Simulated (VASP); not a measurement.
## HAuOF: single point with PBE

The system is HAuOF, a slab with vacuum.

```xyz
16
Lattice="4.5413 0.0000 0.0000 0.0538 5.4082 0.0000 0.0000 0.0000 15.1047" Properties=species:S:1:pos:R:3 pbc="T T T"
O     2.3479    0.5948    3.9270
O     4.4083    4.8129    0.7692
O     0.1130    2.0497    2.3806
O     2.0235    3.2614    5.5989
F     1.8670    0.6384    0.7374
F     0.3716    4.7846    3.9443
F     4.1013    2.1231    5.6025
F     2.7534    3.2778    2.3925
H     1.4383    0.0429    3.7970
H     0.7001    5.3053    0.5860
H     3.6714    2.7152    2.3126
H     2.9503    2.6805    5.6963
Au    1.1383    2.7780    0.7527
Au    1.1333    2.6488    3.8877
Au    3.3629    5.2845    5.5778
Au    3.4387    0.0553    2.3966
```

| Quantity | Value |
| --- | --- |
| Program | VASP 6.6.1 |
| Task | single point |
| Functional | PBE |
| Potentials or basis | VASP PAW PBE potentials, release 64 (O, F, H, Au) |
| Cutoff | 520 eV |
| k mesh | 3 × 3 × 1 |
| Occupations | fermi-dirac, width 0.05 eV |
| Spin | no spin polarisation |
| Dipole correction | no |
| Further INCAR settings | ALGO = Normal; EDIFF = 1e-06; NBANDS = 64; NELMDL = -8 |

```json
{
  "Largest force": "3.613 eV/Å",
  "Band gap on the k mesh": "0.19 eV (least direct gap 0.20 eV)"
}
```

Forces in eV/Å, atoms in the order of the input:
```
O   -1.779  1.344 -0.633
O   -0.190 -2.038 -0.569
O   -1.355 -1.323 -0.784
O    1.272  0.516 -0.098
F    0.476  0.954 -0.484
F    0.997 -0.689  0.005
F    0.267 -1.187  0.483
F   -0.470  1.243 -0.102
H    0.661  0.403  0.580
H    0.663  0.767  0.082
H    1.456 -1.096  0.268
H   -1.066  0.716 -0.203
Au  -0.730  0.786 -2.348
Au   0.579 -0.233  3.559
Au  -0.703 -1.023  2.686
Au  -0.079  0.861 -2.441
```

Levels at points of the mesh, in eV from the valence-band top:
| k point | band 46 | band 47 | band 48 | band 49 | band 50 | band 51 | band 52 | band 53 | band 54 | band 55 |
| --- | --- | --- | --- | --- | --- | --- | --- | --- | --- | --- |
| (0.00, 0.00, 0.00) | -1.16 | -0.84 | -0.78 | -0.18 | -0.10 | 0.32 | 0.44 | 1.29 | 1.71 | 4.69 |

Wall time 3.3 min on 1 thread of AMD EPYC 9R45 96-Core Processor (Zen 5), with other jobs on the host, peak memory 0.41 GiB.

Caveat: the k points lie up to 0.46 Å⁻¹ apart; spin-orbit coupling is left out, which moves the levels of the heavy elements.
